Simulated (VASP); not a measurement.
# Cl (Cmce) in VASP: further runs, part 2 of 2

VASP 6.6.1. Earlier steps stand in the parts before.

**3. Single point, PBE+D3(BJ)**

This run uses another cell than the first one, of 27.40 Å³/atom.

INCAR

```
SYSTEM = Cl
  PREC = Accurate
  ENCUT = 520
  EDIFF = 1E-7
  ISMEAR = -1
  SIGMA = 0.05
  LREAL = .False.
  LASPH = .True.
  NELM = 100
  ALGO = Normal
  ISIF = 2
  LWAVE = .False.
  LCHARG = .True.
  GGA = PE
  IVDW = 12
  LELF = .True.
  LVHAR = .True.
  NBANDS = 22
```

KPOINTS

```
regular mesh
0
Gamma
  7 7 4
  0 0 0
```

POSCAR

```
Cl
1.0
    3.3123108673     -2.0418587378      0.0000000000
    3.3123108673      2.0418587378      0.0000000000
    0.0000000000      0.0000000000      8.1032560456
Cl
4
Direct
    0.3759813080      0.6240186920      0.3912537072
    0.1240186920      0.8759813080      0.8912537072
    0.6240186920      0.3759813080      0.6087462928
    0.8759813080      0.1240186920      0.1087462928
```

Potentials or basis: VASP PAW PBE potentials, release 64 (Cl).

Run with:

```sh
> cat potpaw_PBE.64/Cl/POTCAR > POTCAR
> mpirun -np 1 vasp_std > vasp.out
```

OUTCAR:

```text
SYSTEM = Cl
   PREC = Accurate
   ENCUT = 520
   EDIFF = 1E-7
   ISMEAR = -1
   LREAL = .False.
   LASPH = .True.
   NELM = 100
   ISIF = 2
   GGA = PE
   IVDW = 12
 IVDW          = 12

 ion  position               nearest neighbor table
   1  0.376  0.624  0.391-   3 2.03
   2  0.124  0.876  0.891-   4 2.03
   3  0.624  0.376  0.609-   1 2.03
   4  0.876  0.124  0.109-   2 2.03

  LATTYP: Found a base centered orthorhombic cell.
 ALAT       =     4.0837174756
 B/A-ratio  =     1.6222037333
 C/A-ratio  =     1.9842841955

  Lattice vectors:

 A1 = (  -3.3123108673,  -2.0418587378,   0.0000000000)
 A2 = (   3.3123108673,  -2.0418587378,   0.0000000000)
 A3 = (   0.0000000000,   0.0000000000,   8.1032560456)

Analysis of symmetry for initial positions (statically):
=====================================================================
 Subroutine PRICEL returns:
 Original cell was already a primitive cell.

 Routine SETGRP: Setting up the symmetry group for a
 base centered orthorhombic supercell.

 Subroutine GETGRP returns: Found  8 space group operations
 (whereof  4 operations were pure point group operations)
 out of a pool of  8 trial point group operations.

The static configuration has the point symmetry C_2h.
 The point group associated with its full space group is D_2h.

Analysis of symmetry for dynamics (positions and initial velocities):
=====================================================================
 Subroutine PRICEL returns:
 Original cell was already a primitive cell.

 Routine SETGRP: Setting up the symmetry group for a
 base centered orthorhombic supercell.

 Subroutine GETGRP returns: Found  8 space group operations
 (whereof  4 operations were pure point group operations)
 out of a pool of  8 trial point group operations.

The dynamic configuration has the point symmetry C_2h.
 The point group associated with its full space group is D_2h.

 Subroutine INISYM returns: Found  8 space group operations
 (whereof  4 operations are pure point group operations),
 and found     1 'primitive' translations

----------------------------------------------------------------------------------------

                                     Primitive cell

  volume of cell :     109.6090

  direct lattice vectors                    reciprocal lattice vectors
     3.312310867 -2.041858738  0.000000000     0.150952015 -0.244874922  0.000000000
     3.312310867  2.041858738  0.000000000     0.150952015  0.244874922  0.000000000
     0.000000000  0.000000000  8.103256046     0.000000000  0.000000000  0.123407183

  length of vectors
     3.891091156  3.891091156  8.103256046     0.287663412  0.287663412  0.123407183

  position of ions in fractional coordinates (direct lattice)
     0.375981308  0.624018692  0.391253707
     0.124018692  0.875981308  0.891253707
     0.624018692  0.375981308  0.608746293
     0.875981308  0.124018692  0.108746293

  ion indices of the primitive-cell ions
   primitive index   ion index
                 1           1
                 2           2
                 3           3
                 4           4

----------------------------------------------------------------------------------------

 KPOINTS: regular mesh

Automatic generation of k-mesh.
 Grid dimensions read from file:
 generate k-points for:    7    7    4

 Generating k-lattice:

  Cartesian coordinates                     Fractional coordinates (reciprocal lattice)
     0.021564574 -0.034982132  0.000000000     0.142857143  0.000000000  0.000000000
     0.021564574  0.034982132  0.000000000     0.000000000  0.142857143  0.000000000
     0.000000000  0.000000000  0.030851796     0.000000000  0.000000000  0.250000000

  Length of vectors
     0.041094773  0.041094773  0.030851796

  Shift w.r.t. Gamma in fractional coordinates (k-lattice)
     0.000000000  0.000000000  0.000000000

 Subroutine IBZKPT returns following result:
 ===========================================

 Found     48 irreducible k-points:

 Following reciprocal coordinates:
            Coordinates               Weight
  0.000000  0.000000  0.000000      1.000000
  0.142857 -0.000000  0.000000      4.000000
  0.285714 -0.000000  0.000000      4.000000
  0.428571  0.000000  0.000000      4.000000
  0.142857  0.142857  0.000000      2.000000
  0.285714  0.142857  0.000000      4.000000
[... 16 lines left out ...]
  0.428571  0.142857  0.250000      8.000000
 -0.428571  0.142857  0.250000      8.000000
 [... further k-points ...]
   k-points           NKPTS =     48   k-points in BZ     NKDIM =     48   number of bands    NBANDS=     22
   number of dos      NEDOS =    301   number of ions     NIONS =      4
   total plane-waves  NPLWV =  54000
   dimension x,y,z NGX =    30 NGY =   30 NGZ =   60
   dimension x,y,z NGXF=    60 NGYF=   60 NGZF=  120
   ions per type =               4
   NGX,Y,Z   is equivalent  to a cutoff of  12.82, 12.82, 12.31 a.u.
   NGXF,Y,Z  is equivalent  to a cutoff of  25.63, 25.63, 24.62 a.u.
 SYSTEM =  Cl
   PREC   = accura    normal or accurate (medium, high low for compatibility)
   ISTART =      0    job   : 0-new  1-cont  2-samecut
   ICHARG =      2    charge: 1-file 2-atom 10-const
   ISPIN  =      1    spin polarized calculation?
   LNONCOLLINEAR =      F non collinear calculations
   LSORBIT =      F    spin-orbit coupling
   LASPH  =      T    aspherical Exc in radial PAW
   ENCUT  =  520.0 eV  38.22 Ry    6.18 a.u.   7.23  7.23 15.07*2*pi/ulx,y,z
   NELM   =    100;   NELMIN=  2; NELMDL= -5     # of ELM steps
   EDIFF  = 0.1E-06   stopping-criterion for ELM
   LREAL  =      F    real-space projection
   EDIFFG = 0.1E-05   stopping-criterion for IOM
   NSW    =      0    number of steps for IOM
   IBRION =     -1    ionic relax: 0-MD 1-quasi-New 2-CG
   NFREE  =      0    steps in history (QN), initial steepest desc. (CG)
   ISIF   =      2    stress and relaxation
   ISYM   =      2    0-nonsym 1-usesym 2-fastsym
   POTIM  = 0.5000    time-step for ionic-motion
   TEBEG  =    0.0;   TEEND  =   0.0 temperature during run
   PSTRESS=    0.0 pullay stress
   NELECT =      28.0000    total number of electrons
   NUPDOWN=      -1.0000    fix difference up-down
   EMIN   =  10.00;   EMAX   =-10.00  energy-range for DOS
   EFERMI =   0.00;   METHOD = LEGACY
   ISMEAR =    -1;   SIGMA  =   0.05  broadening in eV -4-tet -1-fermi 0-gaus
   EFERMI_NEDOS =   21; number of points for ismear=-14 and -15
   IALGO  =     38    algorithm
   IMIX   =      4    mixing-type and parameters
     AMIX     =   0.40;   BMIX     =  1.00
     AMIX_MAG =   1.60;   BMIX_MAG =  1.00
  volume/ion in A,a.u.               =      27.40       184.92
  Fermi-wavevector in a.u.,A,eV,Ry     =   1.038752  1.962958 14.680777  1.079007
  Thomas-Fermi vector in A             =   2.173251
   LORBIT       =      0    0 simple, 1 ext, 2 COOP (PROOUT), +10 PAW based schemes
   GGA     = PE    functional components
   LHFCALC =     F    Hartree Fock is set to
   AEXX    =    0.0000 exact exchange contribution
   IVDW    =    12    specifies the selected vdW correction
   LEPSILON=     F    determine dielectric tensor
   LRPA    =     F    only Hartree local field effects (RPA)
 non-spin polarized calculation
  energy-cutoff  :      520.00
  volume of cell :      109.61
 maximum number of plane-waves:      2978
 NGX is ok and might be reduce to    30

 number of electron      28.0000009 magnetization

 Free energy of the ion-electron system (eV)
  ---------------------------------------------------
  ext. energy  EPLUGINS =         0.00000000
  ---------------------------------------------------
  free energy    TOTEN  =        -7.31311916 eV

  energy without entropy =       -7.31311916  energy(sigma->0) =       -7.31311916

 E-fermi :   0.9640     XC(G=0):  -7.9927

 val. band max:       -0.1241623928   @ k =   0.0000   0.0000   0.0000
 cond. band min:       2.1186383195   @ k =   0.0000   0.0000   0.0000
 fundamental gap:      2.2428007124
 Fermi energy:         0.9639634380

 k-point     1 :       0.0000    0.0000    0.0000
  band No.  band energies     occupation
      1     -16.8123      2.00000
      2     -16.4565      2.00000
      3     -13.1410      2.00000
      4     -12.1969      2.00000
      5      -5.7728      2.00000
      6      -4.4194      2.00000
[... 574 lines left out ...]
      6      -5.2886      2.00000
[... 14 lines left out ...]
     21      10.7368      0.00000
     22      11.3500      0.00000

 [... further k-points ...]

------------------------ aborting loop because EDIFF is reached ----------------------------------------

 Edisp (eV)   -0.64438

 E8    (eV) :    -0.2161

  FORCE on cell =-STRESS in cart. coord.  units (eV):
  Direction    XX          YY          ZZ          XY          YZ          ZX
  --------------------------------------------------------------------------------------
  -------------------------------------------------------------------------------------
  Total      -0.08746    -0.23375    -0.58022     0.00000     0.00000     0.00000
  in kB      -1.27839    -3.41683    -8.48123     0.00000     0.00000     0.00000
  external pressure =       -4.39 kB  Pullay stress =        0.00 kB

 VOLUME and BASIS-vectors are now :
 -----------------------------------------------------------------------------
  energy-cutoff  :      520.00
  volume of cell :      109.61
      direct lattice vectors                 reciprocal lattice vectors
     3.312310867 -2.041858738  0.000000000     0.150952015 -0.244874922  0.000000000
     3.312310867  2.041858738  0.000000000     0.150952015  0.244874922  0.000000000
     0.000000000  0.000000000  8.103256046     0.000000000  0.000000000  0.123407183

 POSITION                                       TOTAL-FORCE (eV/Angst)
 -----------------------------------------------------------------------------------
      3.31231      0.50646      3.17043         0.000000     -0.086332      0.156881
      3.31231      1.53540      7.22206         0.000000      0.086332      0.156881
      3.31231     -0.50646      4.93283         0.000000      0.086332     -0.156881
      3.31231     -1.53540      0.88120         0.000000     -0.086332     -0.156881
 -----------------------------------------------------------------------------------
    total drift:                                0.000000     -0.000000     -0.000000

  FREE ENERGIE OF THE ION-ELECTRON SYSTEM (eV)
  ---------------------------------------------------
  free  energy   TOTEN  =        -7.9574961007 eV

  energy  without entropy=       -7.9574961007  energy(sigma->0) =       -7.95749610
```

OSZICAR:

```text
N       E                     dE             d eps       ncg     rms          rms(c)
DAV:   1     0.180396542879E+03    0.18040E+03   -0.12220E+04  2112   0.109E+03
DAV:   2     0.504047938027E+01   -0.17536E+03   -0.16982E+03  2962   0.202E+02
DAV:   3    -0.759898520809E+01   -0.12639E+02   -0.12585E+02  2706   0.619E+01
DAV:   4    -0.776223828885E+01   -0.16325E+00   -0.16318E+00  2818   0.844E+00
DAV:   5    -0.776494896795E+01   -0.27107E-02   -0.27105E-02  2732   0.107E+00    0.157E+01
DAV:   6    -0.742784002395E+01    0.33711E+00   -0.23202E-01  2628   0.272E+00    0.103E+01
DAV:   7    -0.732508749906E+01    0.10275E+00   -0.52093E-01  2598   0.395E+00    0.827E-01
DAV:   8    -0.731289039676E+01    0.12197E-01   -0.66127E-02  2418   0.154E+00    0.389E-01
DAV:   9    -0.731302020781E+01   -0.12981E-03   -0.17540E-03  2658   0.258E-01    0.891E-02
DAV:  10    -0.731311666169E+01   -0.96454E-04   -0.15127E-04  2926   0.769E-02    0.501E-02
DAV:  11    -0.731311834004E+01   -0.16784E-05   -0.40307E-05  2646   0.368E-02    0.152E-02
DAV:  12    -0.731311857864E+01   -0.23860E-06   -0.42088E-06  2670   0.131E-02    0.590E-03
DAV:  13    -0.731311913674E+01   -0.55810E-06   -0.90863E-07  2930   0.589E-03    0.270E-03
DAV:  14    -0.731311916376E+01   -0.27017E-07   -0.14660E-07  1866   0.242E-03
   1 F= -.79574961E+01 E0= -.79574961E+01  d E =-.604437E-10
```

Wall time 42 s (1 thread of AMD EPYC 9R45 (Zen 5), shared host); peak memory 0.23 GiB.

What came out:

- Free energy: -7.9575 eV
- Pressure: -0.4 GPa
- Largest force: 0.179 eV/Å
- Band gap on the k mesh: 2.24 eV
- Dispersion energy per atom: -0.161 eV

Forces on the atoms (eV/Å):
```
Cl   0.000 -0.086  0.157
Cl   0.000  0.086  0.157
Cl   0.000  0.086 -0.157
Cl   0.000 -0.086 -0.157
```

Levels at points of the mesh, in eV from the valence-band top:
| k point | band 10 | band 11 | band 12 | band 13 | band 14 | band 15 | band 16 | band 17 | band 18 | band 19 |
| --- | --- | --- | --- | --- | --- | --- | --- | --- | --- | --- |
| (0.00, 0.00, 0.00) | -2.20 | -0.97 | -0.36 | -0.21 | 0.00 | 2.24 | 3.09 | 6.82 | 7.22 | 8.56 |
| (0.00, 0.00, 0.50) | -2.29 | -0.82 | -0.82 | -0.10 | -0.10 | 2.59 | 2.59 | 7.29 | 7.29 | 9.42 |

Caveat: three body term missing. A k mesh can miss the band edges.
